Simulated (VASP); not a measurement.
Input of a VASP 6.6.1 run:

The input INCAR:

```
ALGO = Normal ; EDIFF = 1E-6
ENCUT = 520 ; GGA = CA
ISIF = 2 ; ISMEAR = 0
LASPH = True ; LCHARG = False
LREAL = False ; LWAVE = False
NBANDS = 20 ; NELM = 100
PREC = Accurate ; SIGMA = 0.1
```

KPOINTS

```
k-points
0
Gamma
  15 15 10
```

POSCAR

```
Ta2N
1.0
    3.1128615065     -0.0000000029      0.0000000000
   -1.5564307507      2.6958171445      0.0000000000
    0.0000000000      0.0000000000      4.8698410000
Ta N
2 1
Direct
    0.6666666667      0.3333333333      0.7499151431
    0.3333333333      0.6666666667      0.2500848569
    0.0000000000      0.0000000000      0.0000000000
```

Potentials or basis: VASP PAW LDA potentials, release 64 (Ta_pv, N).

Run with:

```sh
$ cat potpaw_LDA.64/Ta_pv/POTCAR potpaw_LDA.64/N/POTCAR > POTCAR
$ mpirun -np 1 vasp_std > vasp.out
```

(1) What does it give for the pressure?

(2) Estimate the largest force.

## Answers

(1) -12.1 GPa.

(2) 0.043 eV/Å.

Caveat: the cell stands under tension.

The LDA single point behind this (3 atoms in its input) took 1.8 min of wall time on one MPI rank of Intel Xeon Platinum 8259CL (Skylake/Cascade Lake). The host was shared, so the time is rough.
